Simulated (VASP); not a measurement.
# SrAlGeH (P3m1) in VASP: single point with LDA

Aim: the single point of SrAlGeH with LDA.

All numbers are computed with VASP 6.6.1; they aren't measurements. Logs are shortened: lines on timing, memory, paths and dates and some standing lists are left out, and cuts for length are marked.

## 1. The cell of the first run

The structure is trigonal, space group P3m1 (No. 156). The conventional cell has a = 4.266 Å, b = 4.266 Å, c = 4.967 Å, α = 90.00°, β = 90.00°, γ = 120.00°. Within 3.4 Å of Sr (site symmetry 3m) lie 3 H at 2.51 Å and 3 Ge at 3.30 Å and 3 Al at 3.34 Å. Al (site symmetry 3m) has 1 H at 1.75 Å within 2.3 Å. Within 3.4 Å of Ge (site symmetry 3m) lie 3 Al at 2.52 Å and 3 Sr at 3.30 Å and 3 H at 3.35 Å. Within 2.3 Å of H (site symmetry 3m) lie 1 Al at 1.75 Å.

## 2. Single point, LDA

The input, INCAR:

```
PREC     = Accurate       # precision mode
ENCUT    = 500            # plane-wave cutoff, eV
EDIFF    = 1E-6           # SCF threshold, eV
ISMEAR   = 0              # smearing method
SIGMA    = 0.1            # smearing width, eV
LREAL    = False          # projectors in reciprocal space
LASPH    = True           # aspherical terms in the spheres
NELM     = 120            # most SCF steps
ALGO     = Normal         # electronic algorithm
ISIF     = 2              # what is computed and relaxed
LWAVE    = False          # write WAVECAR
LCHARG   = True           # write CHGCAR
LELF     = True           # ELF
LVHAR    = True         
NBANDS   = 22             # bands
GGA_COMPAT= False
```

The input, KPOINTS:

```
Automatic mesh
0
Gamma
  6 6 4
```

The input, POSCAR:

```
SrAlGeH
1.0
    4.2657904268      0.0000000000      0.0000000000
   -2.1328952134      3.6942828768      0.0000000000
    0.0000000000      0.0000000000      4.9672680000
Sr Al Ge H
1 1 1 1
Direct
    0.3333333300      0.6666666700      0.0046010000
    0.0000000000      0.0000000000      0.4580490000
    0.6666666700      0.3333333300      0.5612960000
    0.0000000000      0.0000000000      0.1052520000
```

Potentials or basis: VASP PAW LDA potentials, release 64 (Sr_sv, Al, Ge_d, H).

The run is started by

```bash
> cat potpaw_LDA.64/Sr_sv/POTCAR potpaw_LDA.64/Al/POTCAR potpaw_LDA.64/Ge_d/POTCAR potpaw_LDA.64/H/POTCAR > POTCAR
> mpirun -np 1 vasp_std > vasp.out
```

OUTCAR:

```text
PREC = Accurate
   ENCUT = 500
   EDIFF = 1E-6
   ISMEAR = 0
   LREAL = False
   LASPH = True
   NELM = 120
   ISIF = 2

 ion  position               nearest neighbor table
   1  0.333  0.667  0.005-   4 2.51   4 2.51   4 2.51   3 3.30   3 3.30   3 3.30   2 3.34   2 3.34
                             2 3.34   2 3.67   2 3.67   2 3.67   3 3.70   3 3.70   3 3.70
   2  0.000  0.000  0.458-   4 1.75   3 2.52   3 2.52   3 2.52   1 3.34   1 3.34   1 3.34   1 3.67
                             1 3.67   1 3.67
   3  0.667  0.333  0.561-   2 2.52   2 2.52   2 2.52   1 3.30   1 3.30   1 3.30   1 3.70   1 3.70
                             1 3.70
   4  0.000  0.000  0.105-   2 1.75   1 2.51   1 2.51   1 2.51

  LATTYP: Found a hexagonal cell.
 ALAT       =     4.2657904268
 C/A-ratio  =     1.1644425776

  Lattice vectors:

 A1 = (   4.2657904268,   0.0000000000,   0.0000000000)
 A2 = (  -2.1328952134,   3.6942828768,   0.0000000000)
 A3 = (   0.0000000000,   0.0000000000,   4.9672680000)

Analysis of symmetry for initial positions (statically):
=====================================================================
 Subroutine PRICEL returns:
 Original cell was already a primitive cell.

 Routine SETGRP: Setting up the symmetry group for a
 hexagonal supercell.

 Subroutine GETGRP returns: Found  6 space group operations
 (whereof  6 operations were pure point group operations)
 out of a pool of 24 trial point group operations.

The static configuration has the point symmetry C_3v.

Analysis of symmetry for dynamics (positions and initial velocities):
=====================================================================
 Subroutine PRICEL returns:
 Original cell was already a primitive cell.

 Routine SETGRP: Setting up the symmetry group for a
 hexagonal supercell.

 Subroutine GETGRP returns: Found  6 space group operations
 (whereof  6 operations were pure point group operations)
 out of a pool of 24 trial point group operations.

The dynamic configuration has the point symmetry C_3v.

 Subroutine INISYM returns: Found  6 space group operations
 (whereof  6 operations are pure point group operations),
 and found     1 'primitive' translations

----------------------------------------------------------------------------------------

                                     Primitive cell

  volume of cell :      78.2794

  direct lattice vectors                    reciprocal lattice vectors
     4.265790427  0.000000000  0.000000000     0.234423143  0.135344265  0.000000000
    -2.132895213  3.694282877  0.000000000     0.000000000  0.270688530  0.000000000
[... 91 lines left out ...]
   NSW    =      0    number of steps for IOM
   IBRION =     -1    ionic relax: 0-MD 1-quasi-New 2-CG
   NFREE  =      0    steps in history (QN), initial steepest desc. (CG)
   ISIF   =      2    stress and relaxation
   ISYM   =      2    0-nonsym 1-usesym 2-fastsym
   POTIM  = 0.5000    time-step for ionic-motion
   TEBEG  =    0.0;   TEEND  =   0.0 temperature during run
   PSTRESS=    0.0 pullay stress
   NELECT =      28.0000    total number of electrons
   NUPDOWN=      -1.0000    fix difference up-down
   EMIN   =  10.00;   EMAX   =-10.00  energy-range for DOS
   EFERMI =   0.00;   METHOD = LEGACY
   ISMEAR =     0;   SIGMA  =   0.10  broadening in eV -4-tet -1-fermi 0-gaus
   EFERMI_NEDOS =   21; number of points for ismear=-14 and -15
   IALGO  =     38    algorithm
   IMIX   =      4    mixing-type and parameters
     AMIX     =   0.40;   BMIX     =  1.00
     AMIX_MAG =   1.60;   BMIX_MAG =  1.00
  volume/ion in A,a.u.               =      19.57       132.06
  Fermi-wavevector in a.u.,A,eV,Ry     =   1.162104  2.196059 18.374481  1.350486
  Thomas-Fermi vector in A             =   2.298669
   LORBIT       =      0    0 simple, 1 ext, 2 COOP (PROOUT), +10 PAW based schemes
   GGA     = CA    functional components
   LHFCALC =     F    Hartree Fock is set to
   AEXX    =    0.0000 exact exchange contribution
   IVDW    =     0    specifies the selected vdW correction
   LEPSILON=     F    determine dielectric tensor
   LRPA    =     F    only Hartree local field effects (RPA)
 non-spin polarized calculation
 Gauss-broadening in eV      SIGMA  =   0.10
  energy-cutoff  :      500.00
  volume of cell :       78.28
 maximum number of plane-waves:      2010
 NGX is ok and might be reduce to    32
   NGX = 15   NGY = 15   NGZ = 19

 number of electron      27.9999989 magnetization

 Free energy of the ion-electron system (eV)
  ---------------------------------------------------
  ext. energy  EPLUGINS =         0.00000000
  ---------------------------------------------------
  free energy    TOTEN  =       -17.02554761 eV

  energy without entropy =      -17.02554759  energy(sigma->0) =      -17.02554760

 E-fermi :   4.1660     XC(G=0):  -9.7419

 val. band max:        3.8442929347   @ k =   0.0000   0.0000   0.5000
 cond. band min:       4.5040384795   @ k =   0.5000  -0.0000   0.0000
 fundamental gap:      0.6597455449
 Fermi energy:         4.1659553003

 k-point     1 :       0.0000    0.0000    0.0000
  band No.  band energies     occupation
      1     -31.2167      2.00000
      2     -19.8579      2.00000
      3     -19.8579      2.00000
      4     -19.8173      2.00000
      5     -19.8173      2.00000
      6     -19.8146      2.00000
[... 589 lines left out ...]
     21       9.3267      0.00000
     22      10.0874      0.00000

------------------------ aborting loop because EDIFF is reached ----------------------------------------

  FORCE on cell =-STRESS in cart. coord.  units (eV):
  Direction    XX          YY          ZZ          XY          YZ          ZX
  --------------------------------------------------------------------------------------
  -------------------------------------------------------------------------------------
  Total       -1.8460717     -1.8460717     -1.5980144     -0.0000000     -0.0000000      0.0000000
  in kB      -37.7843437    -37.7843437    -32.7072486     -0.0000000     -0.0000000      0.0000000
  external PRESSURE =     -36.0919787 kB  Pullay stress =       0.0000000 kB

 VOLUME and BASIS-vectors are now :
 -----------------------------------------------------------------------------
  energy-cutoff  :      500.00
  volume of cell :       78.28
      direct lattice vectors                 reciprocal lattice vectors
     4.265790427  0.000000000  0.000000000     0.234423143  0.135344265  0.000000000
    -2.132895213  3.694282877  0.000000000     0.000000000  0.270688530  0.000000000
     0.000000000  0.000000000  4.967268000     0.000000000  0.000000000  0.201317908

 POSITION                                       TOTAL-FORCE (eV/Angst)
 -----------------------------------------------------------------------------------
     -0.00000      2.46286      0.02285        -0.000000      0.000000     -0.064503
      0.00000      0.00000      2.27525         0.000000     -0.000000      0.072821
      2.13290      1.23143      2.78811        -0.000000      0.000000      0.001908
      0.00000      0.00000      0.52281         0.000000     -0.000000     -0.010226
 -----------------------------------------------------------------------------------
    total drift:                                0.000002     -0.000001     -0.000318

  FREE ENERGIE OF THE ION-ELECTRON SYSTEM (eV)
  ---------------------------------------------------
  free  energy   TOTEN  =       -17.0255476129 eV

  energy  without entropy=      -17.0255475871  energy(sigma->0) =      -17.02554760
```

It took 22 s on 1 thread of Intel Xeon (Emerald Rapids), shared host; peak memory 0.19 GiB.

What came out:

| Quantity | Value |
| --- | --- |
| Free energy | -17.0255 eV |
| Pressure | -3.6 GPa |
| Largest force | 0.073 eV/Å |
| Band gap on the k mesh | 0.66 eV (least direct gap 1.33 eV) |

Forces in eV/Å, atoms in the order of the input:
```
Sr   0.000  0.000 -0.065
Al   0.000  0.000  0.073
Ge   0.000  0.000  0.002
H    0.000  0.000 -0.010
```

Stress tensor (GPa, compression positive):
```
-3.78  0.00  0.00
 0.00 -3.78  0.00
 0.00  0.00 -3.27
```

Caveat: the cell stands under tension. A k mesh can miss the band edges.
